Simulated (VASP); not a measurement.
A run of VASP 6.6.1:

File INCAR:

```
PREC = Accurate ; ENCUT = 520
EDIFF = 1E-7 ; ISMEAR = 0
SIGMA = 0.1 ; LREAL = F
LASPH = T ; NELM = 100
ALGO = Normal ; ISIF = 2
LWAVE = F ; LCHARG = F
LDIPOL = T ; IDIPOL = 3
DIPOL = 0.5 0.5 0.343 ; GGA = PE
NBANDS = 42
```

The input KPOINTS:

```
regular mesh
0
Gamma
  6 6 1
```

Contents of POSCAR:

```
Ta6H
1.0
    4.6937283341      0.0000000000      0.0000000000
   -2.3468641670      4.0648879758      0.0000000000
    0.0000000000      0.0000000000     19.9881921123
Ta H
6 1
Direct
    0.6666666667      0.3333333333      0.2001181486
    0.3333333333      0.6666666667      0.2480516124
    0.0000000000      0.0000000000      0.2959850763
    0.6666666667      0.3333333333      0.3401842451
    0.3333333333      0.6666666667      0.3819724402
    0.0000000000      0.0000000000      0.4246603227
    0.0000000000      0.8888888889      0.5118041820
```

Potentials or basis: VASP PAW PBE potentials, release 64 (Ta_pv, H).

Command:

```bash
$ cat potpaw_PBE.64/Ta_pv/POTCAR potpaw_PBE.64/H/POTCAR > POTCAR
$ mpirun -np 1 vasp_std > vasp.out
```

Hardware: 1 thread of Intel(R) Xeon(R) Platinum 8175M CPU @ 2.50GHz (Skylake/Cascade Lake) (shared host).

Task: How long does it take, and how much memory?

Result: It took 17 min on 1 thread of Intel(R) Xeon(R) Platinum 8175M CPU @ 2.50GHz (Skylake/Cascade Lake), with other jobs on the host, peak memory 0.6 GiB. Counts: scf iterations 33, k points 20.
